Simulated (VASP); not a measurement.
A run of VASP 6.6.1 is set up as follows.

The input INCAR:

```
SYSTEM = Sr
PREC = Accurate
ENCUT = 520
EDIFF = 1E-8
ISMEAR = -1
SIGMA = 0.08
LREAL = .FALSE.
LASPH = .TRUE.
NELM = 100
ALGO = Normal
ISIF = 2
LWAVE = .FALSE.
LCHARG = .FALSE.
GGA = PE
LEFG = .TRUE.
NBANDS = 17
```

The input KPOINTS:

```
Automatic mesh
0
G
  8 8 8
  0 0 0
```

The input POSCAR:

```
Sr
1.0
    0.0000000000      4.8091227721      4.8091227721
    4.8091227721      0.0000000000      4.8091227721
    4.8091227721      4.8091227721      0.0000000000
Sr
2
Direct
    0.0000000000      0.0000000000      0.0000000000
    0.2500000000      0.2500000000      0.2500000000
```

Potentials or basis: VASP PAW PBE potentials, release 64 (Sr_sv).

Launch:

```bash
$ cat potpaw_PBE.64/Sr_sv/POTCAR > POTCAR
$ mpirun -np 1 vasp_std > vasp.out
```

Predict the band gap on the k mesh.

zero (band 10 reaches 0.33 eV, above the bottom of band 11 at -0.38 eV).

Estimate the pressure.

0.0 GPa.

Caveat: without QUAD_EFG the Cq values of the log hold for a quadrupole moment of 1 mb, not for the nuclei.

Run time: the VASP run behind this (2 atoms in its input) took 99 s of wall time on one MPI rank of Intel Xeon Platinum 8488C (Sapphire Rapids). The host was shared with other jobs.
